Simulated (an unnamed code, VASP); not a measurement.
One calculation of SnO, two programs

```
Sn O
1.0
     3.35500    0.00000    0.00000
     0.00000    5.67410    0.00000
     0.00000    0.00000    4.22197
Sn O
2 2
Direct
  0.00000 0.23191 0.51314
  0.50000 0.76809 0.01314
  0.00000 0.89125 0.66580
  0.50000 0.10875 0.23686
```

Alike in both runs: task single point; functional PBEsol; dispersion D3(BJ); k mesh 8 × 6 × 6; occupations gaussian, width 0.05 eV; no spin polarisation.

|  | VASP | unnamed code |
| --- | --- | --- |
| version | VASP 6.6.1 | unnamed code |
| potentials or method | VASP PAW PBE potentials, release 64 (Sn_d, O) | scalar-relativistic, plane waves, PAW |
| plane-wave cutoff (eV) | 600 | 420 |
| valence electrons in the cell | 40 | 40 |

VASP gave:

* gap on the k mesh at the Fermi level (eV): 1.19
* least direct gap on the mesh (eV): 1.63
* pressure (GPa): -5.6
* traceless stress, the component that is largest in VASP (GPa): 2.70
* rms of the force components (eV/Å): 0.753

Which values does the unnamed code return?

gap on the k mesh at the Fermi level (eV): 1.20; least direct gap on the mesh (eV): 1.64; pressure (GPa): -5.7; traceless stress, the component that is largest in VASP (GPa): 2.58; rms of the force components (eV/Å): 0.757.

VASP's potentials were made for PBE, not for PBEsol. Atom by atom the forces differ by 0.031 eV/Å (rms over components).

Cost of the runs:

|  | VASP | unnamed code |
| --- | --- | --- |
| wall time | not given | 28 s |
| run on | 1 core | 1 thread |
| processor | virtual AMD Turin | Intel Xeon at 2.5 GHz (Skylake/Cascade Lake) |
| launch command | `mpirun -np 1 vasp_std > vasp.out` | `dft run input.yaml --threads 1 --pin off --max-ram 2560MiB --backend cpu --events-out ev --progress --plain --runs-dir out` |

Each time is that of a single run on a host shared with other jobs, which can slow it. A time includes anything else that the run computed. The unnamed code was a development build. These times show the scale of the cost.
